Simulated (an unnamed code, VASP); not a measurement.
One calculation of Ir, two programs

```
Ir
1.0
     0.00000   -1.90541   -1.90541
     0.00000    1.90541   -1.90541
     3.81081    0.00000    0.00000
Ir
2
Direct
  0.50000 0.50000 0.48315
  0.00000 0.00000 0.01685
```

Change from the starting cell: mode 4 frozen in at +0.000 Å and mode 6 at -0.064 Å (largest displacements).

Alike in both runs: task single point; functional LDA; k mesh 16 × 16 × 12; occupations gaussian, width 0.15 eV; no spin polarisation.

|  | VASP | unnamed code |
| --- | --- | --- |
| version | VASP 6.6.1 | unnamed code |
| potentials or method | VASP PAW LDA potentials, release 64 (Ir) | scalar-relativistic, plane waves, PAW |
| plane-wave cutoff (eV) | 520 | 420 |
| valence electrons in the cell | 18 | 34 |

|  | VASP | unnamed code | unnamed code less VASP |
| --- | --- | --- | --- |
| gap on the k mesh at the Fermi level (eV) | none | none | - |
| pressure (GPa) | 6.3 | 3.6 | -2.65 |
| traceless stress, the component that is largest in VASP (GPa) | 0.62 | 0.65 | +0.033 |
| rms of the force components (eV/Å) | 1.069 | 1.033 | -0.0356 |

The unnamed code warns that its potentials were made for another functional, while VASP's fit it. LDA's correlation is that of Perdew and Zunger in VASP and of Perdew and Wang (1992) in the unnamed code. Atom by atom the forces differ by 0.036 eV/Å (rms over components). A gap of «none» marks a metal or a gap that the smearing closes. VASP's potentials hold 18 valence electrons a cell and the unnamed code's 34, so a difference there can come from the potentials and not from the codes.

Neither program's run includes spin-orbit coupling.

How long it took:

- unnamed code: 9.8 s of wall time on 2 threads of an Arm Neoverse N1, started by `dft run input.yaml --threads 2 --pin off --max-ram 4096MiB --backend cpu --events-out ev --progress --plain --runs-dir out`.

Each time is that of a single run on a host shared with other jobs, which can slow it. A run may also have computed things that aren't shown. The unnamed code was a development build. These times show the scale of the cost.
